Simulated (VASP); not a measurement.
Runs of VASP 6.6.1 on TaOF. The structure is that of space group P-6m2 (No. 187), or close to it. The cells are those of the table. The cell was generated, and may not be a known phase.

```csv
task,cell,k mesh,cutoff (eV),gap on the mesh (eV),pressure (GPa),relaxed volume (Å³/atom)
single point,"a = 3.676, b = 3.676, c = 2.653 Å, angles 90.0, 90.0, 120.0°, 3 atoms",6 × 6 × 6,520,none,0.2,-
relaxation of cell and atoms,"relaxed from a = 3.676, b = 3.676, c = 2.653 Å, angles 90.0, 90.0, 120.0°, 3 atoms",12 × 12 × 18,600,none,0.0,10.43
single point,"a = 3.660, b = 3.660, c = 2.761 Å, angles 90.0, 90.0, 120.0°, 3 atoms",6 × 6 × 4,520,none,0.2,-
relaxation of cell and atoms,"relaxed from a = 3.502, b = 3.502, c = 3.937 Å, angles 90.0, 90.0, 120.0°, 3 atoms",6 × 6 × 4,600,none,0.1,10.68
single point,"a = 3.502, b = 3.502, c = 3.937 Å, angles 90.0, 90.0, 120.0°, 3 atoms",6 × 6 × 4,520,none,(a),-
```

Alike in all rows: level PBE; potentials or basis VASP PAW PBE potentials, release 64 (Ta_pv, O, F); no spin polarisation; smearing gaussian 0.1 eV.

Task: Estimate the missing entries.

Result: (a) -10.5.

Caveats: some runs use coarse meshes; spin-orbit coupling is left out, which moves the levels of the heavy elements; the volume moved by over 15 % at a fixed basis, so the end points are rough (at least some runs).

A k mesh can miss the band edges, and the runs leave out spin-orbit coupling on Ta.

A gap of «none» marks levels without a gap at the run's occupations.

Wall time of the runs with 3 atoms in the input: PBE single point (3 runs), 8.3 to 20 s each; PBE cell relaxation (2 runs), 2.8 to 5.2 min each. They ran on one MPI rank of various Intel Xeon processors. Launch command: `mpirun -np 1 vasp_std > vasp.out`. This isn't a like-for-like benchmark. The hosts were shared with other jobs, which can slow a run.
